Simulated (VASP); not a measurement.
# MoS2 in VASP: single point with PBEsol+D4

Aim: the single point of MoS2 with PBEsol+D4.

Everything below comes from runs of VASP 6.6.1. Logs are shortened: lines on timing, memory, paths and dates and some standing lists are left out, and cuts for length are marked.

### 1 The cell of the first run

The cell holds a sheet with vacuum, 3 atoms: a = 3.125 Å, b = 3.125 Å, c = 30.040 Å, α = 90.00°, β = 90.00°, γ = 120.00°.

### 2 Single point, PBEsol+D4

The input, INCAR:

```
  PREC = Accurate
  ENCUT = 400
  EDIFF = 1E-6
  ISMEAR = 0
  SIGMA = 0.03
  LREAL = False
  LASPH = True
  NELM = 120
  ALGO = Normal
  ISIF = 2
  LWAVE = False
  LCHARG = False
  LDIPOL = True
  IDIPOL = 3
  DIPOL = 0.5 0.5 0.285
  GGA = PS
  IVDW = 13
  NBANDS = 20
  GGA_COMPAT = False
  NELMDL = -8
```

The input, KPOINTS:

```
regular mesh
0
Gamma
  12 12 1
```

The input, POSCAR:

```
MoS2
1.0
    3.1251715852      0.0000000000      0.0000000000
   -1.5625857926      2.7064779839      0.0000000000
    0.0000000000      0.0000000000     30.0399999981
S Mo
2 1
Direct
    0.6666666667      0.3333333333      0.2329752605
    0.6666666667      0.3333333333      0.3369315304
    0.3333333333      0.6666666667      0.2849533955
```

Potentials or basis: VASP PAW PBE potentials, release 64 (S, Mo_sv).

Run with:

```bash
$ cat potpaw_PBE.64/S/POTCAR potpaw_PBE.64/Mo_sv/POTCAR > POTCAR
$ mpirun -np 1 vasp_std > vasp.out
```

OUTCAR:

```text
PREC = Accurate
   ENCUT = 400
   EDIFF = 1E-6
   ISMEAR = 0
   LREAL = False
   LASPH = True
   NELM = 120
   ISIF = 2
   GGA = PS
   IVDW = 13
   NELMDL = -8

 ion  position               nearest neighbor table
   1  0.667  0.333  0.233-   3 2.39   3 2.39   3 2.39
   2  0.667  0.333  0.337-   3 2.39   3 2.39   3 2.39
   3  0.333  0.667  0.285-   2 2.39   2 2.39   2 2.39   1 2.39   1 2.39   1 2.39

  LATTYP: Found a hexagonal cell.
 ALAT       =     3.1251715852
 C/A-ratio  =     9.6122722158

  Lattice vectors:

 A1 = (   3.1251715852,   0.0000000000,   0.0000000000)
 A2 = (  -1.5625857926,   2.7064779839,   0.0000000000)
 A3 = (   0.0000000000,   0.0000000000,  30.0399999981)

Analysis of symmetry for initial positions (statically):
=====================================================================
 Subroutine PRICEL returns:
 Original cell was already a primitive cell.

 Routine SETGRP: Setting up the symmetry group for a
 hexagonal supercell.

 Subroutine GETGRP returns: Found 12 space group operations
 (whereof  6 operations were pure point group operations)
 out of a pool of 24 trial point group operations.

The static configuration has the point symmetry C_3v.
 The point group associated with its full space group is D_3h.

Analysis of symmetry for dynamics (positions and initial velocities):
=====================================================================
 Subroutine PRICEL returns:
 Original cell was already a primitive cell.

 Routine SETGRP: Setting up the symmetry group for a
 hexagonal supercell.

 Subroutine GETGRP returns: Found 12 space group operations
 (whereof  6 operations were pure point group operations)
 out of a pool of 24 trial point group operations.

The dynamic configuration has the point symmetry C_3v.
 The point group associated with its full space group is D_3h.

 Subroutine INISYM returns: Found 12 space group operations
 (whereof  6 operations are pure point group operations),
 and found     1 'primitive' translations

----------------------------------------------------------------------------------------

                                     Primitive cell

  volume of cell :     254.0846

  direct lattice vectors                    reciprocal lattice vectors
     3.125171585  0.000000000  0.000000000     0.319982431  0.184741942  0.000000000
    -1.562585793  2.706477984  0.000000000     0.000000000  0.369483885  0.000000000
     0.000000000  0.000000000 30.039999998     0.000000000  0.000000000  0.033288948

[... 85 lines left out ...]
   ISIF   =      2    stress and relaxation
   ISYM   =      2    0-nonsym 1-usesym 2-fastsym
   POTIM  = 0.5000    time-step for ionic-motion
   TEBEG  =    0.0;   TEEND  =   0.0 temperature during run
   PSTRESS=    0.0 pullay stress
   NELECT =      26.0000    total number of electrons
   NUPDOWN=      -1.0000    fix difference up-down
   EMIN   =  10.00;   EMAX   =-10.00  energy-range for DOS
   EFERMI =   0.00;   METHOD = LEGACY
   ISMEAR =     0;   SIGMA  =   0.03  broadening in eV -4-tet -1-fermi 0-gaus
   EFERMI_NEDOS =   21; number of points for ismear=-14 and -15
   IALGO  =     38    algorithm
   IMIX   =      4    mixing-type and parameters
     AMIX     =   0.40;   BMIX     =  1.00
     AMIX_MAG =   1.60;   BMIX_MAG =  1.00
  volume/ion in A,a.u.               =      84.69       571.55
  Fermi-wavevector in a.u.,A,eV,Ry     =   0.765726  1.447012  7.977582  0.586336
  Thomas-Fermi vector in A             =   1.865909
   LORBIT       =      0    0 simple, 1 ext, 2 COOP (PROOUT), +10 PAW based schemes
   GGA     = PS    functional components
   LHFCALC =     F    Hartree Fock is set to
   AEXX    =    0.0000 exact exchange contribution
   IVDW    =    13    specifies the selected vdW correction
   LEPSILON=     F    determine dielectric tensor
   LRPA    =     F    only Hartree local field effects (RPA)
 non-spin polarized calculation
 Gauss-broadening in eV      SIGMA  =   0.03
  energy-cutoff  :      400.00
  volume of cell :      254.08
 maximum number of plane-waves:      4651
   NGX = 11   NGY = 11   NGZ = 97

 dipolmoment           0.000000      0.000000     -0.000006 electrons x Angstroem

 number of electron      26.0000004 magnetization

 dipolmoment           0.000000      0.000000      0.000004 electrons x Angstroem

 Free energy of the ion-electron system (eV)
  ---------------------------------------------------
  ext. energy  EPLUGINS =         0.00000000
  ---------------------------------------------------
  free energy    TOTEN  =       -23.42034860 eV

  energy without entropy =      -23.42034860  energy(sigma->0) =      -23.42034860

 E-fermi :  -2.9198     XC(G=0):  -2.6143

 val. band max:       -3.2513925755   @ k =   0.3333   0.3333   0.0000
 cond. band min:      -1.3835548810   @ k =   0.3333   0.3333   0.0000
 fundamental gap:      1.8678376945
 Fermi energy:        -2.9198100896

 k-point     1 :       0.0000    0.0000    0.0000
  band No.  band energies     occupation
      1     -63.9343      2.00000
      2     -38.1618      2.00000
      3     -37.8768      2.00000
      4     -37.8768      2.00000
      5     -17.5289      2.00000
      6     -16.1675      2.00000
[... 426 lines left out ...]
     19       4.3748      0.00000
     20       6.4298      0.00000

------------------------ aborting loop because EDIFF is reached ----------------------------------------

 vacuum level on the upper side and lower side of the slab       (xc-potential included)        -0.007        -0.008

  DFT-D4 for vdW energy calculation

  Edisp (eV):   -0.51427

  FORCE on cell =-STRESS in cart. coord.  units (eV):
  Direction    XX          YY          ZZ          XY          YZ          ZX
  --------------------------------------------------------------------------------------
  -------------------------------------------------------------------------------------
  Total      -0.09175    -0.09175    -0.11125     0.00000     0.00000     0.00000
  in kB      -0.57855    -0.57855    -0.70148     0.00000     0.00000     0.00000
  external pressure =       -0.62 kB  Pullay stress =        0.00 kB

 VOLUME and BASIS-vectors are now :
 -----------------------------------------------------------------------------
  energy-cutoff  :      400.00
  volume of cell :      254.08
      direct lattice vectors                 reciprocal lattice vectors
     3.125171585  0.000000000  0.000000000     0.319982431  0.184741942  0.000000000
    -1.562585793  2.706477984  0.000000000     0.000000000  0.369483885  0.000000000
     0.000000000  0.000000000 30.039999998     0.000000000  0.000000000  0.033288948

 POSITION                                       TOTAL-FORCE (eV/Angst)
 -----------------------------------------------------------------------------------
      1.56259      0.90216      6.99858        -0.000000      0.000000      0.002071
      1.56259      0.90216     10.12142        -0.000000      0.000000     -0.002071
     -0.00000      1.80432      8.56000         0.000000     -0.000000      0.000000
 -----------------------------------------------------------------------------------
    total drift:                                0.000001     -0.000000      0.000062

  FREE ENERGIE OF THE ION-ELECTRON SYSTEM (eV)
  ---------------------------------------------------
  free  energy   TOTEN  =       -23.9346205554 eV

  energy  without entropy=      -23.9346205554  energy(sigma->0) =      -23.93462056

 vacuum level on the upper side and lower side of the slab         2.661         2.661
```

stdout:

```text
POSCAR found type information on POSCAR S Mo
 POSCAR found :  2 types and       3 ions
 scaLAPACK will be used
 -----------------------------------------------------------------------------
|                                                                             |
|                                                                             |
|     You enforced a specific xc type in the INCAR file but a different       |
|     I HOPE YOU KNOW WHAT YOU ARE DOING!                                     |
|                                                                             |
 -----------------------------------------------------------------------------

 LDA part: xc-table for (Slater+PW92), standard interpolation
 POSCAR, INCAR and KPOINTS ok, starting setup
 FFT: planning ... GRIDC
 FFT: planning ... GRID_SOFT
 FFT: planning ... GRID
 WAVECAR not read
 entering main loop
```

Run time: 89 s. Hardware: 1 thread of Intel Xeon (Emerald Rapids), shared host; peak memory 0.29 GiB.

What came out:

- Free energy: -23.9346 eV
- Band gap on the k mesh: 1.87 eV
- Dispersion energy per atom: -0.171 eV

Forces in eV/Å, atoms in the order of the input:
```
S    0.000  0.000  0.002
S    0.000  0.000 -0.002
Mo   0.000  0.000  0.000
```

Caveat: the PAW data sets were made with another functional, which shifts forces and pressure a little.
